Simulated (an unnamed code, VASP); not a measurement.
# Zr in VASP and in the unnamed code

File INCAR:

```
ALGO = Normal
EDIFF = 1E-7
ENCUT = 520
GGA = RE
ISIF = 2
ISMEAR = -1
LASPH = True
LCHARG = True
LELF = True
LREAL = False
LVHAR = True
LWAVE = False
NBANDS = 32
NELM = 60
PREC = Accurate
SIGMA = 0.1
```

The input KPOINTS:

```
k-points
0
Gamma
  13 13 4
```

POSCAR

```
Zr
1.0
    3.1067047229      0.0000000000      0.0000000000
   -1.5533523615      2.6904852121      0.0000000000
    0.0000000000      0.0000000000     10.0443630664
Zr
4
Direct
    1.0000000000      1.0000000000      0.0000000000
    0.0000000000      0.0000000000      0.5000000000
    0.3333333333      0.6666666667      0.2500000000
    0.6666666667      0.3333333333      0.7500000000
```

Input for the unnamed code:

```yaml
crystal:
  lattice:
    - [3.1067047229, 0.0, 0.0]
    - [-1.5533523615, 2.6904852121, 0.0]
    - [0.0, 0.0, 10.0443630664]
  atoms:
    - { symbol: Zr, position: [1.0, 1.0, 0.0] }
    - { symbol: Zr, position: [0.0, 0.0, 0.5] }
    - { symbol: Zr, position: [0.3333333333, 0.6666666667, 0.25] }
    - { symbol: Zr, position: [0.6666666667, 0.3333333333, 0.75] }
hamiltonian:
  xc: revpbe
  pseudopotentials:
    kind: paw
    paw:
      Zr: "pseudopotentials/Zr.paw"
basis:
  ecutwfc: 420
  fft_grid_basis: typed
kpoints:
  mp_grid: { grid: [13, 13, 4], shift: [0, 0, 0] }
magnetization:
  spin_polarized: false
scf:
  occupations: { method: fermi_dirac, width: 0.1 }
  lower_state_search: "off"
output:
  stress: true
```

Alike in both runs: task single point; functional revPBE; k mesh 13 × 13 × 4; occupations fermi-dirac, width 0.1 eV; no spin polarisation.

|  | VASP | unnamed code |
| --- | --- | --- |
| version | VASP 6.6.1 | unnamed code |
| potentials or method | VASP PAW PBE potentials, release 64 (Zr_sv) | plane waves (420 eV) with PAW, scalar-relativistic |
| plane-wave cutoff (eV) | 520 | 420 |
| valence electrons in the cell | 48 | 48 |

The unnamed code gave:

| Item | Value |
| --- | --- |
| pressure (GPa) | 13.7 |
| traceless stress, the component that is largest in VASP (GPa) | 0.76 |

Q: Estimate VASP's values.

A: Pressure (GPa): 13.7; traceless stress, the component that is largest in VASP (GPa): 0.74.

VASP's potentials were made for PBE, not for revPBE. With one functional, cell and mesh, what is left measures potentials, basis and numerics.
